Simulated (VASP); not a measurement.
Set up this calculation in VASP 6.6.1, as the native input.

- Task: single point
- Functional: PBE
- Potentials or basis: VASP PAW PBE potentials, release 64 (Al, N)
- Cutoff: 600 eV
- k mesh: 9 × 9 × 6
- Occupations: gaussian, width 0.02 eV
- Spin: no spin polarisation
- Dipole correction: no
- Further INCAR settings: ALGO = Normal; EDIFF = 1e-06; NBANDS = 16

The structure of AlN lies in POSCAR:

```
AlN
1.0
    3.2166435534      0.0000000000      0.0000000000
   -1.6083217767      2.7856950322      0.0000000000
    0.0000000000      0.0000000000      5.1796774967
Al N
2 2
Direct
    0.3333333333      0.6666666667     -0.0002512600
    0.6666666667      0.3333333333      0.4997487400
    0.3333333333      0.6666666667      0.3802512600
    0.6666666667      0.3333333333      0.8802512600
```

One way to write it, as run:

INCAR

```
PREC     = Accurate       # precision mode
ENCUT    = 600            # plane-wave cutoff, eV
EDIFF    = 1E-6           # SCF threshold, eV
ISMEAR   = 0              # smearing method
SIGMA    = 0.02           # smearing width, eV
LREAL    = False          # projectors in reciprocal space
LASPH    = True           # aspherical terms in the spheres
NELM     = 120            # most SCF steps
ALGO     = Normal         # electronic algorithm
ISIF     = 2              # what is computed and relaxed
LWAVE    = False          # write WAVECAR
LCHARG   = True           # write CHGCAR
GGA      = PE             # functional
LELF     = True           # ELF
LVHAR    = True         
NBANDS   = 16             # bands
GGA_COMPAT= False
```

KPOINTS

```
regular mesh
0
Gamma
  9 9 6
```

Potentials or basis: VASP PAW PBE potentials, release 64 (Al, N).

The run is started by

```sh
$ cat potpaw_PBE.64/Al/POTCAR potpaw_PBE.64/N/POTCAR > POTCAR
$ mpirun -np 1 vasp_std > vasp.out
```

Results of the run:

```json
{
  "Pressure": "-14.4 GPa",
  "Largest force": "0.005 eV/Å",
  "Band gap on the k mesh": "3.34 eV"
}
```

Caveat: the cell stands under tension.

It took 60 s on 1 thread of Intel Xeon 8481C, with other jobs on the host, peak memory 0.19 GiB.
